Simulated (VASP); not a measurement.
Crystal: CuO.

```
Cu O
1.0
     0.00000   -2.11656   -2.11656
    -2.11656    0.00000   -2.11656
     2.11656    2.11656   -4.23312
Cu O
2 2
Direct
  0.50389 0.47699 0.48801
  0.00389 0.97699 0.98801
  0.74611 0.77301 0.76199
  0.24611 0.27301 0.26199
```

- Program: VASP 6.6.1
- Task: relaxation of cell and atoms
- Functional: LDA
- Potentials or basis: VASP PAW LDA potentials, release 64 (Cu, O)
- Cutoff: 600 eV
- k mesh: 10 × 10 × 6
- Occupations: fermi-dirac, width 0.05 eV
- Spin: no spin polarisation

At the start: pressure -10.4 GPa; volume 9.48 Å³/atom.

**Question.** Where does the relaxation end?

**Answer.** Over 14 steps the energy falls by 85.0 meV/atom and the volume is 8.78 Å³/atom (-7.4 %); space group Cm (No. 8, to 0.1 Å) before, Fm-3m (No. 225, to 0.1 Å).

Step by step:
```csv
step,energy change (eV),largest force (eV/Å),pressure (GPa),volume (Å³)
1,0.0000,1.0543,-10.40,37.93
2,-0.2663,0.6760,4.55,34.64
3,-0.2677,0.6352,6.38,34.37
4,-0.3346,0.0377,0.28,35.10
5,-0.3348,0.0108,0.55,35.06
6,-0.3368,0.0115,-0.45,35.20
7,-0.3373,0.0200,-0.92,35.27
8,-0.3371,0.0394,-1.92,35.41
9,-0.3374,0.0261,-1.11,35.32
10,-0.3387,0.0286,-0.60,35.23
11,-0.3396,0.0335,0.03,35.11
12,-0.3397,0.0348,0.20,35.08
13,-0.3398,0.0186,0.19,35.10
14,-0.3399,0.0016,0.03,35.12
```

Final structure:
```
Cu O
1.0
    -0.00084   -2.06235   -2.05864
    -2.06497    0.00112   -2.06059
     2.06486    2.06812   -4.12217
Cu O
2 2
Direct
  0.49996 0.50003 0.50001
  0.99996 0.00003 0.00001
  0.75004 0.74997 0.74999
  0.25004 0.24997 0.24999
```

Time and hardware: the LDA cell relaxation behind this (4 atoms in its input) took 14 min of wall time on one MPI rank of Intel Xeon 6975P-C (Granite Rapids). Command: `mpirun -np 1 vasp_std > vasp.out`. The host was shared with other jobs.
